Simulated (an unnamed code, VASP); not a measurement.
# WSe2 in VASP and in the unnamed code

```
CELL_PARAMETERS angstrom
3.27025 0.00000 0.00000
-1.63513 2.86044 0.00000
0.00000 0.00000 16.66122
ATOMIC_POSITIONS crystal
W 0.00000 0.00000 0.00000
Se 0.33333 0.66667 0.10040
Se 0.33333 0.66667 0.89960
```

Change from the starting cell: strain +0.0100 x Voigt [0, 1, 0, 0, 0, 0], atoms carried along.

Alike in both runs: task single point; functional PBEsol; k mesh 12 × 12 × 2; occupations gaussian, width 0.05 eV; no spin polarisation.

|  | VASP | unnamed code |
| --- | --- | --- |
| version | VASP 6.6.1 | unnamed code |
| potentials or method | VASP PAW PBE potentials, release 64 (W_sv, Se) | scalar-relativistic, plane waves, PAW |
| plane-wave cutoff (eV) | 520 | 420 |
| valence electrons in the cell | 26 | 46 |

```csv
,VASP,unnamed code,unnamed code less VASP
gap on the k mesh at the Fermi level (eV),1.64,1.64,+0.003
least direct gap on the mesh (eV),1.64,1.64,+0.003
rms of the force components (eV/Å),0.038,0.059,+0.0217
```

VASP's potentials were made for PBE, not for PBEsol. Atom by atom the forces differ by 0.028 eV/Å (rms over components). VASP's potentials hold 26 valence electrons a cell and the unnamed code's 46, so a difference there can come from the potentials and not from the codes.

Spin-orbit coupling is off throughout.

How long it took:

|  | VASP | unnamed code |
| --- | --- | --- |
| wall time | not given | 45 s |
| run on | 1 core | 1 thread |
| processor | AMD EPYC 9R45 (Zen 5) | Intel Xeon at 2.5 GHz (Skylake/Cascade Lake) |
| launch command | `mpirun -np 1 vasp_std > vasp.out` | `dft run input.yaml --threads 1 --pin off --max-ram 2560MiB --backend cpu --events-out ev --progress --plain --runs-dir out` |

Each time is that of a single run on a host shared with other jobs, which can slow it. A time includes anything else that the run computed. The unnamed code was a development build. These times show the scale of the cost.
